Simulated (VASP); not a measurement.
Here is a VASP 6.6.1 calculation.

The input POSCAR:

```
TiO
1.0
    2.7732350508      0.0000000000      0.0000000000
   -1.3866175254      2.4016920047      0.0000000000
    0.0000000000      0.0000000000      2.7941695915
Ti O
1 1
Direct
    0.6666666667      0.3333333333      0.0000000000
    0.0000000000      0.0000000000      0.5000000000
```

The input INCAR.step1:

```
ALGO = Normal ; EDIFF = 1E-4
ENCUT = 520 ; GGA = PE
ISMEAR = 0 ; LASPH = T
LCHARG = F ; LREAL = F
LWAVE = T ; NBANDS = 16
NELM = 80 ; PREC = Accurate
SIGMA = 0.1
```

Contents of INCAR.step2:

```
ALGO = Normal ; EDIFF = 1E-6
ENCUT = 520 ; ISIF = 2
ISMEAR = 0 ; ISTART = 1
LASPH = T ; LCHARG = F
LMIXTAU = T ; LREAL = F
LWAVE = F ; METAGGA = R2SCAN
NBANDS = 16 ; NELM = 80
PREC = Accurate ; SIGMA = 0.1
```

The input KPOINTS:

```
k-points
0
Gamma
  18 18 14
```

Potentials or basis: VASP PAW PBE potentials, release 64 (Ti_sv, O).

Command:

```console
$ cat potpaw_PBE.64/Ti_sv/POTCAR potpaw_PBE.64/O/POTCAR > POTCAR
$ cp INCAR.step1 INCAR
$ mpirun -np 1 vasp_std > vasp.out
$ cp INCAR.step2 INCAR
$ mpirun -np 1 vasp_std > vasp.out
```

Predict the pressure.

10.3 GPa.

Predict the band gap on the k mesh.

zero (bands 9 and 10 overlap by 0.03 eV).

Stress tensor (GPa, compression positive):
```
10.04  0.00  0.00
 0.00 10.04  0.00
 0.00  0.00 10.71
```

Caveat: the cell stands under pressure; the PAW data sets were made with another functional, which shifts forces and pressure a little; semilocal functionals often make such compounds metallic where correlation or magnetic order opens a gap, which also shifts bond lengths.

Cost: the r2SCAN single point behind this (2 atoms in its input) took 3 min on one MPI rank of Intel Xeon Platinum 8488C (Sapphire Rapids). The host was shared with other jobs, which can slow a run.
